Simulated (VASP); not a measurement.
Write the native input for VASP 6.6.1 that does the following.

- Task: electric field gradients
- Functional: PBE
- Potentials or basis: VASP PAW PBE potentials, release 64 (Li_sv, Sc_sv)
- Cutoff: 520 eV
- k mesh: 11 × 11 × 11
- Occupations: fermi-dirac, width 0.05 eV
- Spin: no spin polarisation
- Dipole correction: no
- Further INCAR settings: ALGO = Normal; EDIFF = 1e-08; NBANDS = 14

The structure of LiSc (CsCl type) lies in POSCAR:

```
LiSc
1.0
    3.4865174366      0.0000000000      0.0000000000
    0.0000000000      3.4865174366      0.0000000000
    0.0000000000      0.0000000000      3.4865174366
Li Sc
1 1
Direct
    0.0344182991      0.0000000000      0.0000000000
    0.5000000000      0.5000000000      0.5000000000
```

This cell differs from its parent crystal: atom 1 (Li) moved by [0.12, 0.0, 0.0] A.

The input as run:

INCAR

```
PREC = Accurate
ENCUT = 520
EDIFF = 1E-8
ISMEAR = -1
SIGMA = 0.05
LREAL = False
LASPH = True
NELM = 80
ALGO = Normal
ISIF = 2
LWAVE = False
LCHARG = False
GGA = PE
LEFG = True
NBANDS = 14
```

KPOINTS

```
regular mesh
0
Gamma
  11 11 11
```

Potentials or basis: VASP PAW PBE potentials, release 64 (Li_sv, Sc_sv).

Run with:

```sh
$ cat potpaw_PBE.64/Li_sv/POTCAR potpaw_PBE.64/Sc_sv/POTCAR > POTCAR
$ mpirun -np 1 vasp_std > vasp.out
```

It gave:

* Largest force: 0.335 eV/Å
* Band gap on the k mesh: zero (bands 7 and 8 overlap by 0.85 eV)
* Largest electric field gradient by atom: Li -0.02; Sc +0.14 V/Å²

Caveat: the cell differs from its parent crystal (atom 1 (Li) moved by [0.12, 0.0, 0.0] A); without QUAD_EFG the Cq values of the log hold for a quadrupole moment of 1 mb, not for the nuclei.

Wall time 48 s on 1 thread of Intel(R) Xeon(R) Platinum 8488C (Sapphire Rapids), on a shared host, peak memory 0.21 GiB.
